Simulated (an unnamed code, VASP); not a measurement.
## BaCaS2: VASP beside the unnamed code

The input POSCAR:

```
BaCaS2
1.0
    4.3766760064      0.0000000000      0.0000000000
    0.0000000000      4.3766760064      0.0000000000
    0.0000000000      0.0000000000      6.1792204994
Ca S Ba
1 2 1
Direct
    0.0000000000      0.0000000000      0.0000000000
    0.0000000000      0.0000000000      0.5000000000
    0.5000000000      0.5000000000      0.0000000000
    0.5000000000      0.5000000000      0.5000000000
```

The input INCAR.step1:

```
PREC     = Accurate       # precision mode
ENCUT    = 520            # plane-wave cutoff, eV
ISMEAR   = 0              # smearing method
SIGMA    = 0.01           # smearing width, eV
LREAL    = False          # projectors in reciprocal space
LASPH    = True           # aspherical terms in the spheres
NELM     = 80             # most SCF steps
NBANDS   = 24             # bands
GGA      = PE             # functional
ALGO     = Normal         # electronic algorithm
EDIFF    = 1E-4           # SCF threshold, eV
LWAVE    = True           # write WAVECAR
LCHARG   = False          # write CHGCAR
```

INCAR.step2

```
PREC     = Accurate       # precision mode
ENCUT    = 520            # plane-wave cutoff, eV
EDIFF    = 1E-6           # SCF threshold, eV
ISMEAR   = 0              # smearing method
SIGMA    = 0.01           # smearing width, eV
LREAL    = False          # projectors in reciprocal space
LASPH    = True           # aspherical terms in the spheres
NELM     = 80             # most SCF steps
ALGO     = Normal         # electronic algorithm
ISIF     = 2              # what is computed and relaxed
LWAVE    = False          # write WAVECAR
LCHARG   = True           # write CHGCAR
METAGGA  = R2SCAN         # meta-GGA
LMIXTAU  = True         
LELF     = True           # ELF
LVHAR    = True         
NBANDS   = 24             # bands
ISTART   = 1
```

The input KPOINTS:

```
regular mesh
0
Gamma
  6 6 4
```

Input for the unnamed code:

```yaml
crystal:
  lattice:
    - [4.3766760064, 0.0, 0.0]
    - [0.0, 4.3766760064, 0.0]
    - [0.0, 0.0, 6.1792204994]
  atoms:
    - { symbol: Ca, position: [0.0, 0.0, 0.0] }
    - { symbol: S, position: [0.0, 0.0, 0.5] }
    - { symbol: Ba, position: [0.5, 0.5, 0.5] }
    - { symbol: S, position: [0.5, 0.5, 0.0] }
kpoints:
  mp_grid: { grid: [6, 6, 4] }
hamiltonian:
  xc: r2scan
scf:
  occupations: { method: fixed }
  n_extra_bands: 5
output:
  forces: true
  stress: true
  eigenvalues: true
```

Alike in both runs: task single point; functional r2SCAN; k mesh 6 × 6 × 4; no spin polarisation.

|  | VASP | unnamed code |
| --- | --- | --- |
| version | VASP 6.6.1 | unnamed code |
| potentials or method | VASP PAW PBE potentials, release 64 (Ca_sv, S, Ba_sv) | plane waves, PAW |
| plane-wave cutoff (eV) | 520 | 500 |
| occupations | gaussian, width 0.01 eV | fixed |
| valence electrons in the cell | 32 | 32 |

The unnamed code gave:

```
gap on the k mesh at the Fermi level (eV) : 2.66
pressure (GPa)                            : -1.4
```

Question: Estimate VASP's values.

Answer: gap on the k mesh at the Fermi level (eV): 2.59; pressure (GPa): -0.9.

VASP's potentials were made for PBE, not for r2SCAN.

Neither program's run includes spin-orbit coupling.

Run times:

|  | VASP | unnamed code |
| --- | --- | --- |
| wall time | not given | 5.3 s |
| run on | 1 core | 2 threads |
| processor | Intel Xeon 8259CL | Arm Neoverse V2 |
| launch command | `mpirun -np 1 vasp_std > vasp.out` | `dft run input.yaml --threads 2 --pin off --max-ram 2764MiB --backend cpu --events-out ev --progress --plain --runs-dir out` |

Each time is that of a single run on a host shared with other jobs, which can slow it. A run may also have computed things that aren't shown. The unnamed code was a development build. These times show the scale of the cost.
